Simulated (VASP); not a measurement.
# In2As2H in VASP: further runs, part 2 of 2

VASP 6.6.1.

### 5 Relaxation of the atoms, LDA

Contents of INCAR:

```
PREC = Accurate
ENCUT = 450
EDIFF = 1E-7
ISMEAR = 1
SIGMA = 0.1
LREAL = F
LASPH = T
NELM = 120
ALGO = Normal
ISIF = 2
LWAVE = F
LCHARG = F
LDIPOL = T
IDIPOL = 3
DIPOL = 0.5 0.5 0.504
IBRION = 2
NSW = 45
EDIFFG = -0.05
GGA_COMPAT = F
NELMIN = 4
NELMDL = -8
```

Contents of KPOINTS:

```
regular mesh
0
Gamma
  4 4 1
```

Contents of POSCAR:

```
In2As2H
1.0
    4.2680965312      0.0000000000      0.0000000000
    2.1340482656      3.6962800219      0.0000000000
    0.0000000000      0.0000000000     19.3561077810
In As H
2 2 1
Selective dynamics
Direct
    0.0000000000      0.0000000000      0.3564766263  F F F
    0.3333333333      0.3333333333      0.5365172762  F F F
    0.3333333333      0.3333333333      0.4014867888  F F F
    0.6666666667      0.6666666667      0.5815274387  F F F
    1.0000000000      1.0000000000      0.6435233737  T T T
```

Potentials or basis: VASP PAW LDA potentials, release 64 (In_d, As, H).

Launch:

```sh
> cat potpaw_LDA.64/In_d/POTCAR potpaw_LDA.64/As/POTCAR potpaw_LDA.64/H/POTCAR > POTCAR
> mpirun -np 1 vasp_std > vasp.out
```

OUTCAR:

```text
PREC = Accurate
   ENCUT = 450
   EDIFF = 1E-7
   ISMEAR = 1
   LREAL = F
   LASPH = T
   NELM = 120
   ISIF = 2
   IBRION = 2
   NSW = 45
   EDIFFG = -0.05
   NELMIN = 4
   NELMDL = -8

 ion  position               nearest neighbor table
   1  0.000  0.000  0.356-   3 2.61   3 2.61   3 2.61
   2  0.333  0.333  0.537-   3 2.61   4 2.61   4 2.61   4 2.61
   3  0.333  0.333  0.401-   2 2.61   1 2.61   1 2.61   1 2.61
   4  0.667  0.667  0.582-   2 2.61   2 2.61   2 2.61
   5  0.000  0.000  0.644-

  LATTYP: Found a hexagonal cell.
 ALAT       =     4.2680965313
 C/A-ratio  =     4.5350679487

  Lattice vectors:

 A1 = (  -2.1340482656,  -3.6962800219,   0.0000000000)
 A2 = (   4.2680965312,   0.0000000000,   0.0000000000)
 A3 = (   0.0000000000,   0.0000000000,  19.3561077810)

Analysis of symmetry for initial positions (statically):
=====================================================================
 Subroutine PRICEL returns:
 Original cell was already a primitive cell.
[... 178 lines left out ...]
  -------------------------------------------------------------------------------------
  Total       -0.7666768     -0.7666768     -0.2282304      0.0000000     -0.0000000     -0.0000000
  in kB       -4.0225902     -4.0225902     -1.1974763      0.0000000     -0.0000000     -0.0000000
  external PRESSURE =      -3.0808856 kB  Pullay stress =       0.0000000 kB
[... 182 lines left out ...]
--------------------------------------- Ionic step        6  -------------------------------------------

 number of electron      37.0000002 magnetization

 dipolmoment           0.000000      0.000000      0.167111 electrons x Angstroem

 Free energy of the ion-electron system (eV)
  ---------------------------------------------------
  ext. energy  EPLUGINS =         0.00000000
  ---------------------------------------------------
  free energy    TOTEN  =       -18.27467781 eV

  energy without entropy =      -18.27046070  energy(sigma->0) =      -18.27327211

 E-fermi :  -1.4824     XC(G=0):  -4.1966

 val. band max:       -1.4826166409   @ k =   0.5000   0.0000   0.0000
 cond. band min:      -1.1524249754   @ k =   0.5000   0.2500   0.0000
 fundamental gap:      0.3301916655
 Fermi energy:        -1.4824039633

 k-point     1 :       0.0000    0.0000    0.0000
  band No.  band energies     occupation
      1     -16.3861      2.00000
      2     -16.3142      2.00000
      3     -16.3142      2.00000
      4     -16.2215      2.00000
      5     -16.2215      2.00000
      6     -15.5977      2.00000
[... 89 lines left out ...]
     21       1.5011      0.00000
     22       2.2047      0.00000

------------------------ aborting loop because EDIFF is reached ----------------------------------------

 vacuum level on the upper side and lower side of the slab       (xc-potential included)         0.924        -1.024

  FORCE on cell =-STRESS in cart. coord.  units (eV):
  Direction    XX          YY          ZZ          XY          YZ          ZX
  --------------------------------------------------------------------------------------
  -------------------------------------------------------------------------------------
  Total       -0.0795762     -0.0795762      0.4910717     -0.0000000     -0.0000000      0.0000000
  in kB       -0.4175195     -0.4175195      2.5765486     -0.0000000     -0.0000000      0.0000000
  external PRESSURE =       0.5805032 kB  Pullay stress =       0.0000000 kB
[... 20 lines left out ...]
  FREE ENERGIE OF THE ION-ELECTRON SYSTEM (eV)
  ---------------------------------------------------
  free  energy   TOTEN  =       -18.2746778084 eV

  energy  without entropy=      -18.2704607020  energy(sigma->0) =      -18.27327211

 reached required accuracy - stopping structural energy minimisation

 vacuum level on the upper side and lower side of the slab         4.259         2.234
```

OSZICAR:

```text
N       E                     dE             d eps       ncg     rms          rms(c)
DAV:   1     0.267086461943E+03    0.26709E+03   -0.14255E+04   192   0.124E+03
DAV:   2     0.102336060790E+02   -0.25685E+03   -0.25359E+03   194   0.323E+02
DAV:   3    -0.175285519935E+02   -0.27762E+02   -0.26986E+02   226   0.136E+02
[... 117 lines left out ...]
DAV:  14    -0.182746723094E+02   -0.69716E-05   -0.85184E-07   166   0.247E-03    0.448E-04
DAV:  15    -0.182746754504E+02   -0.31411E-05   -0.29707E-07   156   0.148E-03    0.243E-04
DAV:  16    -0.182746772665E+02   -0.18161E-05   -0.19550E-07   144   0.118E-03    0.146E-04
DAV:  17    -0.182746777313E+02   -0.46484E-06   -0.57859E-08   148   0.803E-04    0.827E-05
DAV:  18    -0.182746778084E+02   -0.77092E-07   -0.12341E-08   142   0.394E-04
   6 F= -.18274678E+02 E0= -.18273272E+02  d E =-.519692E+00
```

CONTCAR:

```text
In2As2H
   1.00000000000000
     4.2680965312000003    0.0000000000000000    0.0000000000000000
     2.1340482656000002    3.6962800218999998    0.0000000000000000
     0.0000000000000000    0.0000000000000000   19.3561077809999986
  In              As              H
     2     2     1
Selective dynamics
Direct
     0.0000000000000000    0.0000000000000000    0.3564766263000010   F   F   F
     0.3333333332999970    0.3333333332999970    0.5365172762000014   F   F   F
     0.3333333332999970    0.3333333332999970    0.4014867887999998   F   F   F
     0.6666666667000030    0.6666666667000030    0.5815274387000002   F   F   F
     1.0000000000000000    1.0000000000000000    0.5586041185374535   T   T   T

  0.00000000E+00  0.00000000E+00  0.00000000E+00
  0.00000000E+00  0.00000000E+00  0.00000000E+00
  0.00000000E+00  0.00000000E+00  0.00000000E+00
  0.00000000E+00  0.00000000E+00  0.00000000E+00
  0.00000000E+00  0.00000000E+00  0.00000000E+00
```

It took 3.6 min on 1 thread of Intel Xeon (Emerald Rapids), shared host; peak memory 0.28 GiB.

What came out:

```
Free energy               : -18.2747 eV
Energy gained by relaxing : 103.9 meV/atom
Ionic steps               : 6
Band gap on the k mesh    : zero (an odd number of electrons rules out a gap without spin polarisation)
```

Step by step:
```tsv
step	energy change (eV)	largest force on free atoms (eV/Å)	pressure (GPa)
1	0.0000	0.7407	-0.31
2	-0.0262	0.7239	-0.30
3	-0.1008	0.6662	-0.27
4	-0.2289	0.5245	-0.19
5	-0.3915	0.2545	-0.05
6	-0.5197	0.0133	0.06
```

Final structure:
```
CELL_PARAMETERS angstrom
4.26810 0.00000 0.00000
2.13405 3.69628 0.00000
0.00000 0.00000 19.35611
ATOMIC_POSITIONS crystal
In 0.00000 0.00000 0.35648
In 0.33333 0.33333 0.53652
As 0.33333 0.33333 0.40149
As 0.66667 0.66667 0.58153
H 0.00000 0.00000 0.55860
```

Caveat: the k points lie up to 0.42 Å⁻¹ apart, too coarse for converged energies and pressures of a metal; spin-orbit coupling is left out, which moves the levels of the heavy elements; an odd number of electrons without spin polarisation forces a metal; a magnetic or distorted state may lie lower.

### 6 The runs side by side

| task | cell | cutoff (eV) | atoms held fixed (from 0) | gap on the mesh (eV) | largest force (eV/Å) |
| --- | --- | --- | --- | --- | --- |
| single point | as given, atomic positions A | 400 | - | none | 0.13 |
| single point | as given, atomic positions B | 400 | - | none | 0.86 |
| relaxation of the atoms | atoms relaxed, atomic positions C | 450 | [0, 1, 2, 3] | none | - |
| relaxation of the atoms | atoms relaxed, atomic positions D | 450 | [0, 1, 2, 3] | none | - |

Alike in all rows: level LDA; potentials or basis VASP PAW LDA potentials, release 64 (In_d, As, H); no spin polarisation; k mesh 4 × 4 × 1; smearing methfessel-paxton 0.1 eV.

Caveats: all runs use coarse meshes; spin-orbit coupling is left out, which moves the levels of the heavy elements; an odd number of electrons without spin polarisation forces a metal; a magnetic or distorted state may lie lower.

Absolute energies hang on the potentials; compare differences alone.

The gap in the log of VASP goes by the Fermi energy; the results here count the filled bands.